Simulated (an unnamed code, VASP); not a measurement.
SnO: VASP beside the unnamed code

File POSCAR:

```
SnO
1.0
    3.8677643025      0.0000000000      0.0000000000
    0.0000000000      3.8677643025      0.0000000000
    0.0000000000      0.0000000000      5.0699830525
Sn O
2 2
Direct
    0.0000000000      0.5000000000      0.2287087015
    0.5000000000      0.0000000000      0.7712912985
    0.0000000000      0.0000000000      0.0000000000
    0.5000000000      0.5000000000      0.0000000000
```

Contents of INCAR.step1:

```
SYSTEM = SnO
PREC     = Accurate       ! precision mode
ENCUT    = 520            ! plane-wave cutoff, eV
ISMEAR   = 0              ! smearing method
SIGMA    = 0.02           ! smearing width, eV
LREAL    = .False.        ! projectors in reciprocal space
LASPH    = .True.         ! aspherical terms in the spheres
NELM     = 80             ! most SCF steps
NBANDS   = 28             ! bands
GGA      = PE             ! functional
ALGO     = Normal         ! electronic algorithm
EDIFF    = 1E-4           ! SCF threshold, eV
LWAVE    = .True.         ! write WAVECAR
LCHARG   = .False.        ! write CHGCAR
```

The input INCAR.step2:

```
SYSTEM = SnO
PREC     = Accurate       ! precision mode
ENCUT    = 520            ! plane-wave cutoff, eV
EDIFF    = 1E-7           ! SCF threshold, eV
ISMEAR   = 0              ! smearing method
SIGMA    = 0.02           ! smearing width, eV
LREAL    = .False.        ! projectors in reciprocal space
LASPH    = .True.         ! aspherical terms in the spheres
NELM     = 80             ! most SCF steps
ALGO     = Normal         ! electronic algorithm
ISIF     = 2              ! what is computed and relaxed
LWAVE    = .False.        ! write WAVECAR
LCHARG   = .False.        ! write CHGCAR
METAGGA  = R2SCAN         ! meta-GGA
LMIXTAU  = .True.       
NBANDS   = 28             ! bands
ISTART   = 1
```

KPOINTS

```
regular mesh
0
Gamma
  10 10 8
  0 0 0
```

Input for the unnamed code:

```yaml
crystal:
  lattice:
    - [3.8677643025, 0.0, 0.0]
    - [0.0, 3.8677643025, 0.0]
    - [0.0, 0.0, 5.0699830525]
  atoms:
    - { symbol: Sn, position: [0.0, 0.5, 0.2287087015] }
    - { symbol: Sn, position: [0.5, 0.0, 0.7712912985] }
    - { symbol: O, position: [0.0, 0.0, 0.0] }
    - { symbol: O, position: [0.5, 0.5, 0.0] }
basis:
  ecutwfc: 500
kpoints:
  mp_grid: { grid: [10, 10, 8] }
  band_path:
    path:
      - [[0.0, 0.0, 0.0], [0.0, 0.5, 0.0], [0.5, 0.5, 0.0], [0.0, 0.0, 0.0], [0.0, 0.0, 0.5], [0.0, 0.5, 0.5], [0.5, 0.5, 0.5], [0.0, 0.0, 0.5]]
      - [[0.0, 0.5, 0.0], [0.0, 0.5, 0.5]]
      - [[0.5, 0.5, 0.0], [0.5, 0.5, 0.5]]
    npoints: 14
hamiltonian:
  xc: r2scan
scf:
  occupations: { method: gaussian, width: 0.02 }
  n_extra_bands: 10
output:
  forces: true
  stress: true
  eigenvalues: true
  populations: true
  dos: { projected: true, de: 0.02, nscf_kmesh: { grid: [15, 15, 12] } }
  bader: true
  write_density: true
  write_potential: true
  elf: true
  volumetric_format: npy
```

Alike in both runs: task single point; functional r2SCAN; k mesh 10 × 10 × 8; occupations gaussian, width 0.02 eV; no spin polarisation.

|  | VASP | unnamed code |
| --- | --- | --- |
| version | VASP 6.6.1 | unnamed code |
| potentials or method | VASP PAW PBE potentials, release 64 (Sn_d, O) | scalar-relativistic, plane waves, PAW |
| plane-wave cutoff (eV) | 520 | 500 |
| valence electrons in the cell | 40 | 40 |

The unnamed code gave:

```
gap on the k mesh at the Fermi level (eV)                     : 0.67
least direct gap on the mesh (eV)                             : 2.29
pressure (GPa)                                                : -3.8
traceless stress, the component that is largest in VASP (GPa) : 0.82
rms of the force components (eV/Å)                            : 0.204
```

Q: Which values does VASP return?

A: gap on the k mesh at the Fermi level (eV): 0.68; least direct gap on the mesh (eV): 2.25; pressure (GPa): -3.3; traceless stress, the component that is largest in VASP (GPa): 0.77; rms of the force components (eV/Å): 0.152.

VASP's potentials were made for PBE, not for r2SCAN. Atom by atom the forces differ by 0.053 eV/Å (rms over components).

Run times:

|  | VASP | unnamed code |
| --- | --- | --- |
| wall time | not given | 56 s |
| run on | 1 core | 1 thread |
| processor | Intel Xeon Platinum 8259CL (Skylake/Cascade Lake) | Intel Xeon 6975P-C (Granite Rapids) |
| launch command | `mpirun -np 1 vasp_std > vasp.out` | `dft run input.yaml --threads 1 --pin off --max-ram 2560MiB --backend cpu --events-out ev --progress --plain --runs-dir out` |

Each time is that of a single run on a shared host, so it is rough. A run may also have computed things that aren't shown. The unnamed code was a development build.
